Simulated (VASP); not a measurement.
A run of VASP 6.6.1 is set up as follows.

Contents of INCAR:

```
PREC = Accurate ; ENCUT = 520
EDIFF = 1E-6 ; ISMEAR = 0
SIGMA = 0.1 ; LREAL = F
LASPH = T ; NELM = 150
ALGO = Normal ; ISIF = 2
LWAVE = F ; LCHARG = F
ISPIN = 2 ; MAGMOM = 1.28 1.28 0 0 0 0
LORBIT = 11 ; LMAXMIX = 4
GGA = PS ; NBANDS = 49
KPAR = 4
```

File KPOINTS:

```
Automatic mesh
0
Gamma
  10 10 10
```

POSCAR

```
FeGe2
1.0
   -2.7774527231      2.7774527231      2.3464685715
    2.7774527231     -2.7774527231      2.3464685715
    2.7774527231      2.7774527231     -2.3464685715
Fe Ge
2 4
Direct
    0.7500000000      0.7500000000      0.0000000000
    0.2500000000      0.2500000000      0.0000000000
    0.1565283229      0.6565283229      0.8130566459
    0.3434716771      0.1565283229      0.5000000000
    0.6565283229      0.8434716771      0.5000000000
    0.8434716771      0.3434716771      0.1869433541
```

Potentials or basis: VASP PAW PBE potentials, release 64 (Fe, Ge_d).

Command:

```sh
$ cat potpaw_PBE.64/Fe/POTCAR potpaw_PBE.64/Ge_d/POTCAR > POTCAR
$ mpirun -np 4 vasp_std > vasp.out
```

(1) Predict the net moment.

(2) Predict the site moments.

(3) What does it give for the largest force?

(4) What does it give for the pressure?

Answers

(1) 1.74 μB per cell.

(2) Fe +0.93; Ge -0.03 μB.

(3) 0.010 eV/Å.

(4) 26.9 GPa.

Caveat: the cell stands under pressure; the PAW data sets were made with another functional, which shifts forces and pressure a little.

Run time: the PBEsol single point behind this (6 atoms in its input) took 4.2 min (wall time) on 4 MPI ranks of AMD EPYC 7R13 (Zen 3). The host was shared with other jobs.
